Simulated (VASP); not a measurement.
# Mg2BiN3 (P6/mmm) in VASP: notebook

Mg2BiN3 is run at these levels: PBE; tasks: single point, relaxation of cell and atoms.

All numbers are computed with VASP 6.6.1; they aren't measurements. Logs are shortened: lines on timing, memory, paths and dates and some standing lists are left out, and cuts for length are marked.

## 1. The cell of the first run

Symmetry: P6/mmm, No. 191, hexagonal system. Conventional cell: a = 5.817 Å, b = 5.817 Å, c = 3.203 Å, α = 90.00°, β = 90.00°, γ = 120.00°. Mg (site symmetry -6m2) has 6 N at 2.32 Å and 5 Mg at 3.20 to 3.36 Å and 3 Bi at 3.36 Å within 3.4 Å. Within 4.2 Å of Bi (site symmetry 6/mmm) lie 2 Bi at 3.20 Å and 12 N at 3.32 Å and 6 Mg at 3.36 Å. N (site symmetry mmm) has 4 Mg at 2.32 Å and 6 N at 2.91 to 3.20 Å and 4 Bi at 3.32 Å within 3.4 Å.

The cell was generated, and may not be a known phase.

## 2. Single point, PBE

INCAR

```
ALGO = Normal ; EDIFF = 1E-6
ENCUT = 520 ; GGA = PE
ISIF = 2 ; ISMEAR = 0
LASPH = True ; LCHARG = False
LREAL = False ; LWAVE = False
NBANDS = 26 ; NELM = 80
PREC = Accurate ; SIGMA = 0.1
```

KPOINTS

```
k-points
0
Gamma
  3 3 6
```

POSCAR

```
Mg2BiN3
1.0
    5.8174819100      0.0000000000      0.0000000000
   -2.9087409500      5.0380871200      0.0000000000
    0.0000000000      0.0000000000      3.2031350500
Mg Bi N
2 1 3
Direct
    0.3333333300      0.6666666700      0.0000000000
    0.6666666700      0.3333333300      0.0000000000
    0.0000000000      0.0000000000      0.0000000000
    0.5000000000      0.0000000000      0.5000000000
    0.5000000000      0.5000000000      0.5000000000
    0.0000000000      0.5000000000      0.5000000000
```

Potentials or basis: VASP PAW PBE potentials, release 64 (Mg, Bi_d, N).

Run with:

```sh
> cat potpaw_PBE.64/Mg/POTCAR potpaw_PBE.64/Bi_d/POTCAR potpaw_PBE.64/N/POTCAR > POTCAR
> mpirun -np 1 vasp_std > vasp.out
```

OUTCAR:

```text
EDIFF = 1E-6
   ENCUT = 520
   GGA = PE
   ISIF = 2
   ISMEAR = 0
   LASPH = True
   LREAL = False
   NELM = 80
   PREC = Accurate

 ion  position               nearest neighbor table
   1  0.333  0.667  0.000-   4 2.32   4 2.32   6 2.32   6 2.32   5 2.32   5 2.32   3 3.36   2 3.36
                             2 3.36   3 3.36   3 3.36   2 3.36
   2  0.667  0.333  0.000-   4 2.32   4 2.32   6 2.32   6 2.32   5 2.32   5 2.32   3 3.36   1 3.36
                             1 3.36   3 3.36   3 3.36   1 3.36
   3  0.000  0.000  0.000-   1 3.36   2 3.36   1 3.36   2 3.36   2 3.36   1 3.36
   4  0.500  0.000  0.500-   1 2.32   2 2.32   1 2.32   2 2.32
   5  0.500  0.500  0.500-   1 2.32   2 2.32   1 2.32   2 2.32
   6  0.000  0.500  0.500-   1 2.32   2 2.32   1 2.32   2 2.32

  LATTYP: Found a hexagonal cell.
 ALAT       =     5.8174819100
 C/A-ratio  =     0.5506050727

  Lattice vectors:

 A1 = (   5.8174819100,   0.0000000000,   0.0000000000)
 A2 = (  -2.9087409500,   5.0380871200,   0.0000000000)
 A3 = (   0.0000000000,   0.0000000000,   3.2031350500)

Analysis of symmetry for initial positions (statically):
=====================================================================
 Subroutine PRICEL returns:
 Original cell was already a primitive cell.

 Routine SETGRP: Setting up the symmetry group for a
 hexagonal supercell.

 Subroutine GETGRP returns: Found 24 space group operations
 (whereof 24 operations were pure point group operations)
 out of a pool of 24 trial point group operations.

The static configuration has the point symmetry D_6h.

Analysis of symmetry for dynamics (positions and initial velocities):
=====================================================================
 Subroutine PRICEL returns:
 Original cell was already a primitive cell.

 Routine SETGRP: Setting up the symmetry group for a
 hexagonal supercell.

 Subroutine GETGRP returns: Found 24 space group operations
 (whereof 24 operations were pure point group operations)
 out of a pool of 24 trial point group operations.

The dynamic configuration has the point symmetry D_6h.

 Subroutine INISYM returns: Found 24 space group operations
 (whereof 24 operations are pure point group operations),
 and found     1 'primitive' translations

----------------------------------------------------------------------------------------

                                     Primitive cell

  volume of cell :      93.8806

  direct lattice vectors                    reciprocal lattice vectors
     5.817481910  0.000000000  0.000000000     0.171895678  0.099244016  0.000000000
    -2.908740950  5.038087120  0.000000000     0.000000000  0.198488032  0.000000000
     0.000000000  0.000000000  3.203135050     0.000000000  0.000000000  0.312194142

  length of vectors
     5.817481910  5.817481907  3.203135050     0.198488032  0.198488032  0.312194142

  position of ions in fractional coordinates (direct lattice)
     0.333333330  0.666666670  0.000000000
     0.666666670  0.333333330  0.000000000
     0.000000000  0.000000000  0.000000000
     0.500000000  0.000000000  0.500000000
     0.500000000  0.500000000  0.500000000
     0.000000000  0.500000000  0.500000000

  ion indices of the primitive-cell ions
   primitive index   ion index
                 1           1
                 2           2
                 3           3
                 4           4
                 5           5
                 6           6

----------------------------------------------------------------------------------------

 KPOINTS: k-points

Automatic generation of k-mesh.
 Grid dimensions read from file:
 generate k-points for:    3    3    6

 Generating k-lattice:

  Cartesian coordinates                     Fractional coordinates (reciprocal lattice)
     0.057298559  0.033081339  0.000000000     0.333333333  0.000000000  0.000000000
     0.000000000  0.066162677  0.000000000     0.000000000  0.333333333  0.000000000
     0.000000000  0.000000000  0.052032357     0.000000000  0.000000000  0.166666667

  Length of vectors
     0.066162677  0.066162677  0.052032357

  Shift w.r.t. Gamma in fractional coordinates (k-lattice)
     0.000000000  0.000000000  0.000000000

 Subroutine IBZKPT returns following result:
 ===========================================

 Found     12 irreducible k-points:

 Following reciprocal coordinates:
            Coordinates               Weight
  0.000000  0.000000  0.000000      1.000000
  0.333333 -0.000000  0.000000      6.000000
  0.333333  0.333333  0.000000      2.000000
  0.000000  0.000000  0.166667      2.000000
  0.333333 -0.000000  0.166667     12.000000
  0.333333  0.333333  0.166667      4.000000
  0.000000  0.000000  0.333333      2.000000
  0.333333 -0.000000  0.333333     12.000000
  0.333333  0.333333  0.333333      4.000000
  0.000000  0.000000  0.500000      1.000000
  0.333333 -0.000000  0.500000      6.000000
  0.333333  0.333333  0.500000      2.000000
[... 102 lines left out ...]
      3     -19.4300      2.00000
      4     -19.2907      2.00000
      5     -19.2907      2.00000
      6      -8.8700      2.00000
[... 18 lines left out ...]
     25      13.5476      0.00000
     26      13.5479      0.00000

 k-point     4 :       0.0000    0.0000    0.1667
  band No.  band energies     occupation
      1     -19.4430      2.00000
      2     -19.4277      2.00000
      3     -19.4277      2.00000
      4     -19.3164      2.00000
      5     -19.3164      2.00000
      6      -9.6423      2.00000
[... 18 lines left out ...]
     25      12.1517      0.00000
     26      14.2472      0.00000

 k-point     5 :       0.3333   -0.0000    0.1667
  band No.  band energies     occupation
      1     -19.4428      2.00000
      2     -19.4277      2.00000
      3     -19.4272      2.00000
      4     -19.3166      2.00000
      5     -19.3165      2.00000
      6      -9.2670      2.00000
[... 18 lines left out ...]
     25      13.0982      0.00000
     26      13.3149      0.00000

 k-point     6 :       0.3333    0.3333    0.1667
  band No.  band energies     occupation
      1     -19.4427      2.00000
      2     -19.4273      2.00000
      3     -19.4273      2.00000
      4     -19.3166      2.00000
      5     -19.3166      2.00000
      6      -8.7253      2.00000
[... 18 lines left out ...]
     25      13.3056      0.00000
     26      13.3056      0.00000

 k-point     7 :       0.0000    0.0000    0.3333
  band No.  band energies     occupation
      1     -19.4222      2.00000
      2     -19.4222      2.00000
      3     -19.3674      2.00000
      4     -19.3674      2.00000
      5     -19.2838      2.00000
      6      -9.1068      2.00000
[... 18 lines left out ...]
     25      12.5117      0.00000
     26      13.7008      0.00000

 k-point     8 :       0.3333   -0.0000    0.3333
  band No.  band energies     occupation
      1     -19.4222      2.00000
      2     -19.4219      2.00000
      3     -19.3679      2.00000
      4     -19.3676      2.00000
      5     -19.2836      2.00000
      6      -8.8108      2.00000
[... 18 lines left out ...]
     25      12.3339      0.00000
     26      13.6837      0.00000

 k-point     9 :       0.3333    0.3333    0.3333
  band No.  band energies     occupation
      1     -19.4219      2.00000
      2     -19.4219      2.00000
      3     -19.3678      2.00000
      4     -19.3678      2.00000
      5     -19.2835      2.00000
      6      -8.4060      2.00000
[... 18 lines left out ...]
     25      12.8822      0.00000
     26      12.8822      0.00000

 k-point    10 :       0.0000    0.0000    0.5000
  band No.  band energies     occupation
      1     -19.4195      2.00000
      2     -19.4195      2.00000
      3     -19.3927      2.00000
      4     -19.3927      2.00000
      5     -19.2038      2.00000
      6      -8.7874      2.00000
[... 18 lines left out ...]
     25      13.7007      0.00000
     26      13.7200      0.00000

 k-point    11 :       0.3333   -0.0000    0.5000
  band No.  band energies     occupation
      1     -19.4195      2.00000
      2     -19.4192      2.00000
      3     -19.3932      2.00000
      4     -19.3929      2.00000
      5     -19.2036      2.00000
      6      -8.5546      2.00000
[... 18 lines left out ...]
     25      12.4018      0.00000
     26      12.8504      0.00000

 k-point    12 :       0.3333    0.3333    0.5000
  band No.  band energies     occupation
      1     -19.4193      2.00000
      2     -19.4193      2.00000
      3     -19.3932      2.00000
      4     -19.3932      2.00000
      5     -19.2035      2.00000
      6      -8.2273      2.00000
[... 18 lines left out ...]
     25      12.1765      0.00000
     26      12.1765      0.00000

------------------------ aborting loop because EDIFF is reached ----------------------------------------

  FORCE on cell =-STRESS in cart. coord.  units (eV):
  Direction    XX          YY          ZZ          XY          YZ          ZX
  --------------------------------------------------------------------------------------
  -------------------------------------------------------------------------------------
  Total       -7.4590650     -7.4590650     -9.0107632     -0.0000000      0.0000000      0.0000000
  in kB     -127.2972470   -127.2972470   -153.7787035     -0.0000001      0.0000000      0.0000000
  external PRESSURE =    -136.1243992 kB  Pullay stress =       0.0000000 kB

 VOLUME and BASIS-vectors are now :
 -----------------------------------------------------------------------------
  energy-cutoff  :      520.00
  volume of cell :       93.88
      direct lattice vectors                 reciprocal lattice vectors
     5.817481910  0.000000000  0.000000000     0.171895678  0.099244016  0.000000000
    -2.908740950  5.038087120  0.000000000     0.000000000  0.198488032  0.000000000
     0.000000000  0.000000000  3.203135050     0.000000000  0.000000000  0.312194142

 POSITION                                       TOTAL-FORCE (eV/Angst)
 -----------------------------------------------------------------------------------
     -0.00000      3.35872      0.00000        -0.000000      0.000000      0.000000
      2.90874      1.67936      0.00000         0.000000     -0.000000      0.000000
      0.00000      0.00000      0.00000         0.000000      0.000000      0.000000
      2.90874      0.00000      1.60157         0.000000      0.000000      0.000000
      1.45437      2.51904      1.60157         0.000000      0.000000      0.000000
     -1.45437      2.51904      1.60157         0.000000      0.000000      0.000000
 -----------------------------------------------------------------------------------
    total drift:                                0.000000      0.000000     -0.000000

  FREE ENERGIE OF THE ION-ELECTRON SYSTEM (eV)
  ---------------------------------------------------
  free  energy   TOTEN  =       -27.1120420353 eV

  energy  without entropy=      -27.0780275600  energy(sigma->0) =      -27.09503480
```

Run time: 18 s. Hardware: 1 thread of Intel Xeon 8481C, shared host; peak memory 0.23 GiB.

What came out:

```yaml
Free_energy: -27.1120 eV
Pressure: -13.6 GPa
Band_gap_on_the_k_mesh: zero (bands 17 and 18 overlap by 0.52 eV)
```

Levels at points of the mesh, in eV from the Fermi level:
| k point | band 15 | band 16 | band 17 | band 18 | band 19 | band 20 |
| --- | --- | --- | --- | --- | --- | --- |
| (0.00, 0.00, 0.00) | 0.05 | 0.32 | 0.32 | 0.39 | 2.40 | 2.40 |
| (0.00, 0.00, 0.50) | -1.93 | -1.93 | -0.09 | -0.09 | 0.72 | 0.72 |

Caveat: the k points lie up to 0.42 Å⁻¹ apart, too coarse for converged energies and pressures of a metal; spin-orbit coupling is left out, which moves the levels of the heavy elements.

## 3. Relaxation of cell and atoms, PBE

INCAR

```
PREC     = Accurate       # precision mode
ENCUT    = 600            # plane-wave cutoff, eV
EDIFF    = 1E-7           # SCF threshold, eV
ISMEAR   = 0              # smearing method
SIGMA    = 0.1            # smearing width, eV
LREAL    = F              # projectors in reciprocal space
LASPH    = T              # aspherical terms in the spheres
NELM     = 80             # most SCF steps
ALGO     = Normal         # electronic algorithm
ISIF     = 3              # what is computed and relaxed
LWAVE    = F              # write WAVECAR
LCHARG   = F              # write CHGCAR
GGA      = PE             # functional
IBRION   = 2              # ionic algorithm
NSW      = 90             # ionic steps
EDIFFG   = -0.04          # ionic threshold
```

KPOINTS

```
Automatic mesh
0
Gamma
  3 3 6
```

POSCAR is that of step 2.

Potentials or basis: VASP PAW PBE potentials, release 64 (Mg, Bi_d, N).

Run with:

```sh
> cat potpaw_PBE.64/Mg/POTCAR potpaw_PBE.64/Bi_d/POTCAR potpaw_PBE.64/N/POTCAR > POTCAR
> mpirun -np 1 vasp_std > vasp.out
```

Wall time 3.2 min (1 thread of Intel Xeon 8481C, shared host); peak memory 0.27 GiB.

It converged, with:

```yaml
Free_energy: -27.9671 eV
Relaxed_volume: 12.79 Å³/atom
Relaxed_cell: a = 5.371 Å, b = 5.371 Å, c = 3.073 Å, α = 90.00°, β = 90.00°, γ = 120.00°
Space_group_after_relaxing_to_0.1_Å: P6/mmm (No. 191)
Energy_gained_by_relaxing: 141.8 meV/atom
Ionic_steps: 8
Pressure_after_relaxing: 0.2 GPa
Band_gap_on_the_k_mesh: zero (bands 17 and 18 overlap by 1.01 eV)
```

Stress tensor (GPa, compression positive):
```
0.10 0.00 0.00
0.00 0.10 0.00
0.00 0.00 0.43
```

Step by step:
| step | energy change (eV) | largest force (eV/Å) | pressure (GPa) | volume (Å³) |
| --- | --- | --- | --- | --- |
| 1 | 0.0000 | 0.0000 | -13.68 | 93.88 |
| 2 | -0.7746 | 0.0000 | 1.95 | 76.87 |
| 3 | -0.7853 | 0.0000 | -0.21 | 78.33 |
| 4 | -0.8261 | 0.0000 | -0.08 | 77.62 |
| 5 | -0.8304 | 0.0000 | 0.66 | 76.09 |
| 6 | -0.8480 | 0.0000 | 0.09 | 77.00 |
| 7 | -0.8501 | 0.0000 | 0.30 | 76.59 |
| 8 | -0.8510 | 0.0000 | 0.21 | 76.75 |

Final structure:
```cif
data_structure
_symmetry_space_group_name_H-M 'P 1'
_symmetry_Int_Tables_number 1
_cell_length_a 5.3706
_cell_length_b 5.3706
_cell_length_c 3.0728
_cell_angle_alpha 90.000
_cell_angle_beta 90.000
_cell_angle_gamma 120.000
_cell_volume 76.75
loop_
_atom_site_label
_atom_site_type_symbol
_atom_site_fract_x
_atom_site_fract_y
_atom_site_fract_z
_atom_site_occupancy
Mg1 Mg 0.33333 0.66667 0.00000 1
Mg2 Mg 0.66667 0.33333 0.00000 1
Bi1 Bi 0.00000 0.00000 0.00000 1
N1 N 0.50000 0.00000 0.50000 1
N2 N 0.50000 0.50000 0.50000 1
N3 N 0.00000 0.50000 0.50000 1
```

Levels at points of the mesh, in eV from the Fermi level:
| k point | band 14 | band 15 | band 16 | band 17 | band 18 | band 19 | band 20 | band 21 |
| --- | --- | --- | --- | --- | --- | --- | --- | --- |
| (0.00, 0.00, 0.00) | -0.15 | -0.15 | 0.53 | 0.61 | 0.61 | 3.22 | 3.22 | 5.34 |
| (0.00, 0.00, 0.50) | -2.91 | -2.67 | -2.67 | -0.38 | -0.38 | 0.93 | 1.03 | 1.03 |

Caveat: the k points lie up to 0.45 Å⁻¹ apart in the final cell, too coarse for converged energies and pressures of a metal; the volume moved by over 15 % at a fixed basis, so the end points are rough; spin-orbit coupling is left out, which moves the levels of the heavy elements.

## 4. Single point, PBE

This run uses another cell than the first one, of 12.90 Å³/atom.

INCAR

```
SYSTEM = Mg2BiN3
PREC = Accurate
ENCUT = 520
EDIFF = 1E-6
ISMEAR = 0
SIGMA = 0.1
LREAL = .FALSE.
LASPH = .TRUE.
NELM = 80
ALGO = Normal
ISIF = 2
LWAVE = .FALSE.
LCHARG = .FALSE.
GGA = PE
NBANDS = 26
```

KPOINTS

```
regular mesh
0
G
  6 6 6
  0 0 0
```

POSCAR

```
Mg2BiN3
1.0
    5.3821172925      0.0000000000      0.0000000000
   -2.6910586463      4.6610503014      0.0000000000
    0.0000000000      0.0000000000      3.0847599429
Mg Bi N
2 1 3
Direct
    0.3333333333      0.6666666667      0.0000000000
    0.6666666667      0.3333333333      0.0000000000
    0.0000000000      0.0000000000      0.0000000000
    0.5000000000      0.0000000000      0.5000000000
    0.5000000000      0.5000000000      0.5000000000
    0.0000000000      0.5000000000      0.5000000000
```

Run with:

```sh
> cat potpaw_PBE.64/Mg/POTCAR potpaw_PBE.64/Bi_d/POTCAR potpaw_PBE.64/N/POTCAR > POTCAR
> mpirun -np 1 vasp_std > vasp.out
```

Run time: 24 s. Hardware: 1 thread of Intel Xeon 8481C, shared host; peak memory 0.22 GiB.

Results (log left out):

```yaml
Free_energy: -27.8830 eV
Pressure: -0.2 GPa
Band_gap_on_the_k_mesh: zero (bands 17 and 18 overlap by 0.92 eV)
```

Stress tensor (GPa, compression positive):
```
-0.16  0.00  0.00
 0.00 -0.16  0.00
 0.00  0.00 -0.31
```

Levels at points of the mesh, in eV from the Fermi level:
| k point | band 14 | band 15 | band 16 | band 17 | band 18 | band 19 | band 20 | band 21 |
| --- | --- | --- | --- | --- | --- | --- | --- | --- |
| (0.00, 0.00, 0.00) | -0.38 | -0.38 | 0.31 | 0.39 | 0.39 | 3.00 | 3.00 | 5.08 |
| (0.50, 0.00, 0.00) | -1.33 | -1.05 | -0.92 | -0.81 | -0.38 | 0.56 | 2.36 | 5.82 |
| (0.00, 0.00, 0.50) | -3.10 | -2.86 | -2.86 | -0.52 | -0.52 | 0.70 | 0.79 | 0.79 |
| (0.50, 0.00, 0.50) | -2.99 | -1.67 | -1.39 | -1.17 | 0.27 | 0.77 | 0.90 | 2.65 |

Caveat: spin-orbit coupling is left out, which moves the levels of the heavy elements.

## 5. Overview

| task | cell | k mesh | cutoff (eV) | gap on the mesh (eV) | pressure (GPa) |
| --- | --- | --- | --- | --- | --- |
| single point | a = 5.817, b = 5.817, c = 3.203 Å, angles 90.0, 90.0, 120.0°, 6 atoms | 3 × 3 × 6 | 520 | none | -13.6 |
| relaxation of cell and atoms | relaxed from a = 5.817, b = 5.817, c = 3.203 Å, angles 90.0, 90.0, 120.0°, 6 atoms | 3 × 3 × 6 | 600 | none | 0.2 |
| single point | a = 5.382, b = 5.382, c = 3.085 Å, angles 90.0, 90.0, 120.0°, 6 atoms | 6 × 6 × 6 | 520 | none | -0.2 |

Alike in all rows: level PBE; potentials or basis VASP PAW PBE potentials, release 64 (Mg, Bi_d, N); no spin polarisation; smearing gaussian 0.1 eV.

Caveats: some runs use coarse meshes; spin-orbit coupling is left out, which moves the levels of the heavy elements; the volume moved by over 15 % at a fixed basis, so the end points are rough (at least some runs).

Absolute energies hang on the potentials; compare differences alone.
